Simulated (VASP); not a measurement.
Wanted: the native input for a VASP 6.6.1 run.

```yaml
Task: single point
Functional: PBE
Potentials_or_basis: VASP PAW PBE potentials, release 64 (Ti_sv, Mg, O)
Cutoff: 520 eV
k_mesh: 1 × 1 × 1
Occupations: fermi-dirac, width 0.01 eV
Spin: no spin polarisation
Dipole_correction: no
Further_INCAR_settings: ALGO = Normal; EDIFF = 1e-06; NBANDS = 105
```

The structure of MgTi7O15 (a cell with a defect) lies in POSCAR:

```
MgTi7O15
1.0
    4.6435389800      4.6435389800      0.0000000000
   -4.6435389800      4.6435389800      0.0000000000
    0.0000000000      0.0000000000      5.9273749100
Ti Mg O
7 1 15
Direct
    0.0001403025      0.5030242042     -0.0342323546
    0.4998850037      0.0539270804     -0.0176223036
   -0.0000560995     -0.0053972843      0.2111177408
    0.0001310423      0.5038115347      0.4531662061
    0.5000072165     -0.0255697218      0.4727580156
   -0.0001045539      0.0026035100      0.7149837937
    0.5001243685      0.4619825545      0.7114026131
    0.5001410584      0.4991377288      0.2611090109
    0.1991092363      0.5167208697      0.2524485160
    0.6981724529     -0.0198329335      0.2593240723
   -0.0000459779      0.2072054319      0.0283756305
    0.0001611917      0.7999066049      0.0031875831
    0.5000540558      0.3250364660     -0.0007593581
    0.3018003092     -0.0195265939      0.2593856510
    0.8011323941      0.5168143328      0.2525298336
    0.2096174931      0.4988292356      0.7675247591
    0.7018370071      0.0037524182      0.7825327519
   -0.0000810804      0.2054662412      0.5121405422
    0.5000631006      0.6981400423      0.5406334252
    0.0000807574      0.7988624659      0.5189320815
    0.5002369981      0.2772215342      0.4986429988
    0.2981076515      0.0039287923      0.7823615125
    0.7905059085      0.4989870894      0.7677342954
```

The input as run:

INCAR

```
SYSTEM = MgTi7O15
PREC     = Accurate       ! precision mode
ENCUT    = 520            ! plane-wave cutoff, eV
EDIFF    = 1E-6           ! SCF threshold, eV
ISMEAR   = -1             ! smearing method
SIGMA    = 0.01           ! smearing width, eV
LREAL    = .False.        ! projectors in reciprocal space
LASPH    = .True.         ! aspherical terms in the spheres
NELM     = 120            ! most SCF steps
ALGO     = Normal         ! electronic algorithm
ISIF     = 2              ! what is computed and relaxed
LWAVE    = .False.        ! write WAVECAR
LCHARG   = .True.         ! write CHGCAR
GGA      = PE             ! functional
LELF     = .True.         ! ELF
LVHAR    = .True.       
NBANDS   = 105            ! bands
GGA_COMPAT= .False.
```

KPOINTS

```
regular mesh
0
Gamma
  1 1 1
  0 0 0
```

Potentials or basis: VASP PAW PBE potentials, release 64 (Ti_sv, Mg, O).

Run with:

```console
$ cat potpaw_PBE.64/Ti_sv/POTCAR potpaw_PBE.64/Mg/POTCAR potpaw_PBE.64/O/POTCAR > POTCAR
$ mpirun -np 1 vasp_gam > vasp.out
```

Results of the run:

The pressure is 7.5 GPa. The largest force is 0.146 eV/Å.

Caveat: the k points lie up to 1.06 Å⁻¹ apart, too coarse for converged energies, forces and pressures.

Wall time 2.3 min on 1 thread of Intel Xeon 8481C (shared host), peak memory 0.32 GiB.
